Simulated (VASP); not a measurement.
# Ag2BrCl (R-3m) in VASP: notebook

Runs on Ag2BrCl. Level: r2SCAN. Tasks: single point.

All numbers are computed with VASP 6.6.1; they aren't measurements. Logs are shortened: lines on timing, memory, paths and dates and some standing lists are left out, and cuts for length are marked.

### Step 1. The cell of the first run

It takes space group R-3m (No. 166, trigonal). Conventional cell: a = 4.055 Å, b = 4.055 Å, c = 19.746 Å, α = 90.00°, β = 90.00°, γ = 120.00°. Within 3.7 Å of Cl (site symmetry -3m) lie 6 Ag at 2.82 Å. Br (site symmetry -3m) has 6 Ag at 2.90 Å within 3.8 Å. Within 3.7 Å of Ag (site symmetry 3m) lie 3 Cl at 2.82 Å and 3 Br at 2.90 Å.

### Step 2. Single point, r2SCAN (volume changed by +3%)

POSCAR

```
Ag2BrCl
1.0
    2.0275601444      1.1706123952      6.5818859421
   -2.0275601444      1.1706123952      6.5818859421
    0.0000000000     -2.3412247903      6.5818859421
Cl Br Ag
1 1 2
Direct
    1.0000000000      0.0000000000      0.0000000000
    0.5000000000      0.5000000000      0.5000000000
    0.2536132635      0.2536132635      0.2536132635
    0.7463867365      0.7463867365      0.7463867365
```

INCAR.step1

```
SYSTEM = Ag2BrCl
PREC     = Accurate       ! precision mode
ENCUT    = 520            ! plane-wave cutoff, eV
ISMEAR   = 0              ! smearing method
SIGMA    = 0.01           ! smearing width, eV
LREAL    = .FALSE.        ! projectors in reciprocal space
LASPH    = .TRUE.         ! aspherical terms in the spheres
NELM     = 100            ! most SCF steps
NBANDS   = 26             ! bands
GGA      = PE             ! functional
ALGO     = Normal         ! electronic algorithm
EDIFF    = 1E-4           ! SCF threshold, eV
LWAVE    = .TRUE.         ! write WAVECAR
LCHARG   = .FALSE.        ! write CHGCAR
```

INCAR.step2

```
SYSTEM = Ag2BrCl
PREC     = Accurate       ! precision mode
ENCUT    = 520            ! plane-wave cutoff, eV
EDIFF    = 1E-6           ! SCF threshold, eV
ISMEAR   = 0              ! smearing method
SIGMA    = 0.01           ! smearing width, eV
LREAL    = .FALSE.        ! projectors in reciprocal space
LASPH    = .TRUE.         ! aspherical terms in the spheres
NELM     = 100            ! most SCF steps
ALGO     = Normal         ! electronic algorithm
ISIF     = 2              ! what is computed and relaxed
LWAVE    = .FALSE.        ! write WAVECAR
LCHARG   = .FALSE.        ! write CHGCAR
METAGGA  = R2SCAN         ! meta-GGA
LMIXTAU  = .TRUE.       
NBANDS   = 26             ! bands
ISTART   = 1
```

KPOINTS

```
regular mesh
0
G
  6 6 6
  0 0 0
```

Potentials or basis: VASP PAW PBE potentials, release 64 (Cl, Br, Ag).

Launch:

```sh
$ cat potpaw_PBE.64/Cl/POTCAR potpaw_PBE.64/Br/POTCAR potpaw_PBE.64/Ag/POTCAR > POTCAR
$ cp INCAR.step1 INCAR
$ mpirun -np 1 vasp_std > vasp.out
$ cp INCAR.step2 INCAR
$ mpirun -np 1 vasp_std > vasp.out
```

OUTCAR:

```text
SYSTEM = Ag2BrCl
   PREC = Accurate
   ENCUT = 520
   EDIFF = 1E-6
   ISMEAR = 0
   LREAL = .FALSE.
   LASPH = .TRUE.
   NELM = 100
   ISIF = 2
   METAGGA = R2SCAN
   ISTART = 1

 ion  position               nearest neighbor table
   1  0.000  0.000  0.000-   4 2.82   3 2.82   4 2.82   4 2.82   3 2.82   3 2.82
   2  0.500  0.500  0.500-   3 2.90   4 2.90   3 2.90   3 2.90   4 2.90   4 2.90
   3  0.254  0.254  0.254-   1 2.82   1 2.82   1 2.82   2 2.90   2 2.90   2 2.90
   4  0.746  0.746  0.746-   1 2.82   1 2.82   1 2.82   2 2.90   2 2.90   2 2.90

  LATTYP: Found a trigonal (rhomboedric) cell.
 ALAT       =     6.9858826267
 COS(alpha) =     0.8315252122

  Lattice vectors:

 A1 = (   2.0275601444,   1.1706123952,   6.5818859421)
 A2 = (  -2.0275601444,   1.1706123952,   6.5818859421)
 A3 = (   0.0000000000,  -2.3412247903,   6.5818859421)

Analysis of symmetry for initial positions (statically):
=====================================================================
 Subroutine PRICEL returns:
 Original cell was already a primitive cell.

 Routine SETGRP: Setting up the symmetry group for a
 trigonal (rhombohedral) supercell.

 Subroutine GETGRP returns: Found 12 space group operations
 (whereof 12 operations were pure point group operations)
 out of a pool of 12 trial point group operations.

The static configuration has the point symmetry D_3d.

Analysis of symmetry for dynamics (positions and initial velocities):
=====================================================================
 Subroutine PRICEL returns:
 Original cell was already a primitive cell.

 Routine SETGRP: Setting up the symmetry group for a
 trigonal (rhombohedral) supercell.

 Subroutine GETGRP returns: Found 12 space group operations
 (whereof 12 operations were pure point group operations)
 out of a pool of 12 trial point group operations.

The dynamic configuration has the point symmetry D_3d.

 Subroutine INISYM returns: Found 12 space group operations
 (whereof 12 operations are pure point group operations),
 and found     1 'primitive' translations

----------------------------------------------------------------------------------------

                                     Primitive cell

  volume of cell :      93.7321

  direct lattice vectors                    reciprocal lattice vectors
     2.027560144  1.170612395  6.581885942     0.246601809  0.142375621  0.050644046
    -2.027560144  1.170612395  6.581885942    -0.246601809  0.142375621  0.050644046
[... 85 lines left out ...]
   LSORBIT =      F    spin-orbit coupling
   LASPH  =      T    aspherical Exc in radial PAW
   ENCUT  =  520.0 eV  38.22 Ry    6.18 a.u.  12.99 12.99 12.99*2*pi/ulx,y,z
   NELM   =    100;   NELMIN=  2; NELMDL=  0     # of ELM steps
   EDIFF  = 0.1E-05   stopping-criterion for ELM
   LREAL  =      F    real-space projection
   EDIFFG = 0.1E-04   stopping-criterion for IOM
   NSW    =      0    number of steps for IOM
   IBRION =     -1    ionic relax: 0-MD 1-quasi-New 2-CG
   NFREE  =      0    steps in history (QN), initial steepest desc. (CG)
   ISIF   =      2    stress and relaxation
   ISYM   =      2    0-nonsym 1-usesym 2-fastsym
   POTIM  = 0.5000    time-step for ionic-motion
   TEBEG  =    0.0;   TEEND  =   0.0 temperature during run
   PSTRESS=    0.0 pullay stress
   NELECT =      36.0000    total number of electrons
   NUPDOWN=      -1.0000    fix difference up-down
   EMIN   =  10.00;   EMAX   =-10.00  energy-range for DOS
   EFERMI =   0.00;   METHOD = LEGACY
   ISMEAR =     0;   SIGMA  =   0.01  broadening in eV -4-tet -1-fermi 0-gaus
   EFERMI_NEDOS =   21; number of points for ismear=-14 and -15
   IALGO  =     38    algorithm
   IMIX   =      4    mixing-type and parameters
     AMIX     =   0.40;   BMIX     =  1.00
     AMIX_MAG =   1.60;   BMIX_MAG =  1.00
  volume/ion in A,a.u.               =      23.43       158.13
  Fermi-wavevector in a.u.,A,eV,Ry     =   1.189998  2.248770 19.267140  1.416095
  Thomas-Fermi vector in A             =   2.326093
   LORBIT       =      0    0 simple, 1 ext, 2 COOP (PROOUT), +10 PAW based schemes
   METAGGA = R2SCAN    functional components
   LHFCALC =     F    Hartree Fock is set to
   AEXX    =    0.0000 exact exchange contribution
   IVDW    =     0    specifies the selected vdW correction
   LEPSILON=     F    determine dielectric tensor
   LRPA    =     F    only Hartree local field effects (RPA)
 non-spin polarized calculation
 Gauss-broadening in eV      SIGMA  =   0.01
  energy-cutoff  :      520.00
  volume of cell :       93.73
 maximum number of plane-waves:      2556
 NGX is ok and might be reduce to    54
   NGX = 25   NGY = 25   NGZ = 25

 number of electron      36.0000001 magnetization

 Free energy of the ion-electron system (eV)
  ---------------------------------------------------
  ext. energy  EPLUGINS =         0.00000000
  ---------------------------------------------------
  free energy    TOTEN  =       -64.13335122 eV

  energy without entropy =      -64.13335122  energy(sigma->0) =      -64.13335122

 E-fermi :   2.9959     XC(G=0): -10.2119

 val. band max:        2.9349413576   @ k =   0.0000   0.0000   0.0000
 cond. band min:       4.2159114647   @ k =   0.0000   0.0000   0.0000
 fundamental gap:      1.2809701071
 Fermi energy:         2.9958804545

 k-point     1 :       0.0000    0.0000    0.0000
  band No.  band energies     occupation
      1     -12.6092      2.00000
      2     -12.0408      2.00000
      3      -2.0724      2.00000
      4      -1.1302      2.00000
      5      -1.1302      2.00000
      6       0.4565      2.00000
[... 685 lines left out ...]
     25      11.8329      0.00000
     26      13.5592      0.00000

 [... further k-points ...]
[... 5 lines left out ...]
  --------------------------------------------------------------------------------------
  -------------------------------------------------------------------------------------
  Total       -0.8112543     -0.8112543     -0.8200898      0.0000000     -0.0000000      0.0000000
  in kB      -13.8668926    -13.8668926    -14.0179181      0.0000000     -0.0000000      0.0000000
  external PRESSURE =     -13.9172344 kB  Pullay stress =       0.0000000 kB

 VOLUME and BASIS-vectors are now :
 -----------------------------------------------------------------------------
  energy-cutoff  :      520.00
  volume of cell :       93.73
      direct lattice vectors                 reciprocal lattice vectors
     2.027560144  1.170612395  6.581885942     0.246601809  0.142375621  0.050644046
    -2.027560144  1.170612395  6.581885942    -0.246601809  0.142375621  0.050644046
     0.000000000 -2.341224790  6.581885942     0.000000000 -0.284751242  0.050644046

 POSITION                                       TOTAL-FORCE (eV/Angst)
 -----------------------------------------------------------------------------------
      0.00000      0.00000      0.00000         0.000000     -0.000000     -0.000000
      0.00000      0.00000      9.87283        -0.000000     -0.000000     -0.000000
      0.00000      0.00000      5.00776         0.000000     -0.000000     -0.006551
      0.00000      0.00000     14.73790         0.000000      0.000000      0.006551
 -----------------------------------------------------------------------------------
    total drift:                               -0.000000      0.000000     -0.000000

  FREE ENERGIE OF THE ION-ELECTRON SYSTEM (eV)
  ---------------------------------------------------
  free  energy   TOTEN  =       -64.1333512250 eV

  energy  without entropy=      -64.1333512250  energy(sigma->0) =      -64.13335122
```

OUTCAR.step1:

```text
SYSTEM = Ag2BrCl
   PREC = Accurate
   ENCUT = 520
   ISMEAR = 0
   LREAL = .FALSE.
   LASPH = .TRUE.
   NELM = 100
[... 925 lines left out ...]
      0.00000      0.00000      9.87283         0.000000      0.000000     -0.000000
      0.00000      0.00000      5.00776        -0.000000     -0.000000     -0.038089
      0.00000      0.00000     14.73790        -0.000000      0.000000      0.038089
 -----------------------------------------------------------------------------------
    total drift:                               -0.000000      0.000000     -0.000000

  FREE ENERGIE OF THE ION-ELECTRON SYSTEM (eV)
  ---------------------------------------------------
  free  energy   TOTEN  =       -10.3905123877 eV

  energy  without entropy=      -10.3905123877  energy(sigma->0) =      -10.39051239
```

OSZICAR.step1:

```text
N       E                     dE             d eps       ncg     rms          rms(c)
DAV:   1     0.216415717724E+03    0.21642E+03   -0.16940E+04  1664   0.125E+03
DAV:   2     0.581696440854E+00   -0.21583E+03   -0.20496E+03  1896   0.266E+02
DAV:   3    -0.106068026842E+02   -0.11188E+02   -0.11103E+02  1956   0.599E+01
DAV:   4    -0.107106677374E+02   -0.10387E+00   -0.10377E+00  1862   0.643E+00
DAV:   5    -0.107117977154E+02   -0.11300E-02   -0.11299E-02  1894   0.680E-01    0.765E+00
DAV:   6    -0.103954432687E+02    0.31635E+00   -0.56060E-01  1770   0.782E+00    0.508E+00
DAV:   7    -0.103933368018E+02    0.21065E-02   -0.27451E-01  1716   0.284E+00    0.201E+00
DAV:   8    -0.103902170134E+02    0.31198E-02   -0.15085E-02  1788   0.115E+00    0.426E-01
DAV:   9    -0.103904526812E+02   -0.23567E-03   -0.45244E-03  1782   0.541E-01    0.691E-02
DAV:  10    -0.103905123877E+02   -0.59706E-04   -0.15710E-04  1378   0.103E-01
   1 F= -.10390512E+02 E0= -.10390512E+02  d E =-.293482E-17
```

Wall time 7.3 min (1 thread of Intel Xeon 6975P-C (Granite Rapids), shared host); peak memory 0.45 GiB.

Results:

| Quantity | Value |
| --- | --- |
| Free energy | -64.1334 eV |
| Pressure | -1.4 GPa |
| Largest force | 0.007 eV/Å |
| Band gap on the k mesh | 1.28 eV, direct |

Forces on the atoms (eV/Å):
```
Cl   0.000  0.000  0.000
Br   0.000  0.000  0.000
Ag   0.000  0.000 -0.007
Ag   0.000  0.000  0.007
```

Levels at points of the mesh, in eV from the valence-band top:
```tsv
k point	band 15	band 16	band 17	band 18	band 19	band 20	band 21	band 22
(0.00, 0.00, 0.00)	-2.08	-1.86	0.00	0.00	1.28	4.55	6.98	7.82
(0.50, 0.00, 0.00)	-1.24	-1.16	-0.97	-0.81	4.02	4.38	6.72	7.11
(0.50, 0.50, 0.00)	-1.99	-1.86	-0.04	-0.02	2.56	4.56	6.82	7.86
(0.50, 0.50, 0.50)	-0.96	-0.96	-0.56	-0.56	3.29	3.38	7.86	8.14
```

Caveat: the PAW data sets were made with another functional, which shifts forces and pressure a little. A k mesh can miss the band edges.

### Step 3. Single point, r2SCAN (volume changed by +6%)

POSCAR

```
Ag2BrCl
1.0
    2.0470571111      1.1818689741      6.6451771895
   -2.0470571111      1.1818689741      6.6451771895
    0.0000000000     -2.3637379482      6.6451771895
Cl Br Ag
1 1 2
Direct
    1.0000000000      0.0000000000      0.0000000000
    0.5000000000      0.5000000000      0.5000000000
    0.2536132635      0.2536132635      0.2536132635
    0.7463867365      0.7463867365      0.7463867365
```

INCAR.step1

```
PREC = Accurate
ENCUT = 520
ISMEAR = 0
SIGMA = 0.01
LREAL = False
LASPH = True
NELM = 80
NBANDS = 26
GGA = PE
ALGO = Normal
EDIFF = 1E-4
LWAVE = True
LCHARG = False
```

INCAR.step2

```
PREC = Accurate
ENCUT = 520
EDIFF = 1E-6
ISMEAR = 0
SIGMA = 0.01
LREAL = False
LASPH = True
NELM = 80
ALGO = Normal
ISIF = 2
LWAVE = False
LCHARG = True
METAGGA = R2SCAN
LMIXTAU = True
LELF = True
LVHAR = True
NBANDS = 26
ISTART = 1
```

KPOINTS

```
Automatic mesh
0
Gamma
  6 6 6
```

Potentials or basis: VASP PAW PBE potentials, release 64 (Cl, Br, Ag).

Launch:

```sh
$ cat potpaw_PBE.64/Cl/POTCAR potpaw_PBE.64/Br/POTCAR potpaw_PBE.64/Ag/POTCAR > POTCAR
$ cp INCAR.step1 INCAR
$ mpirun -np 1 vasp_std > vasp.out
$ cp INCAR.step2 INCAR
$ mpirun -np 1 vasp_std > vasp.out
```

Wall time 7 min (1 thread of Intel Xeon 6975P-C (Granite Rapids), shared host); peak memory 0.45 GiB.

The run converged. Its results:

| Property | Result |
| --- | --- |
| Free energy | -64.1011 eV |
| Pressure | -2.5 GPa |
| Largest force | 0.015 eV/Å |
| Band gap on the k mesh | 1.29 eV, direct |

Forces on the atoms (eV/Å):
```
Cl   0.000  0.000  0.000
Br   0.000  0.000  0.000
Ag   0.000  0.000 -0.015
Ag   0.000  0.000  0.015
```

Levels at points of the mesh, in eV from the valence-band top:
| k point | band 15 | band 16 | band 17 | band 18 | band 19 | band 20 | band 21 | band 22 |
| --- | --- | --- | --- | --- | --- | --- | --- | --- |
| (0.00, 0.00, 0.00) | -1.97 | -1.78 | 0.00 | 0.00 | 1.29 | 4.62 | 6.82 | 7.87 |
| (0.50, 0.00, 0.00) | -1.20 | -1.10 | -0.93 | -0.77 | 4.02 | 4.38 | 6.72 | 7.10 |
| (0.50, 0.50, 0.00) | -1.93 | -1.79 | -0.04 | -0.02 | 2.62 | 4.63 | 6.66 | 7.91 |
| (0.50, 0.50, 0.50) | -0.91 | -0.91 | -0.52 | -0.52 | 3.26 | 3.34 | 7.86 | 8.13 |

Caveat: the PAW data sets were made with another functional, which shifts forces and pressure a little. A k mesh can miss the band edges.
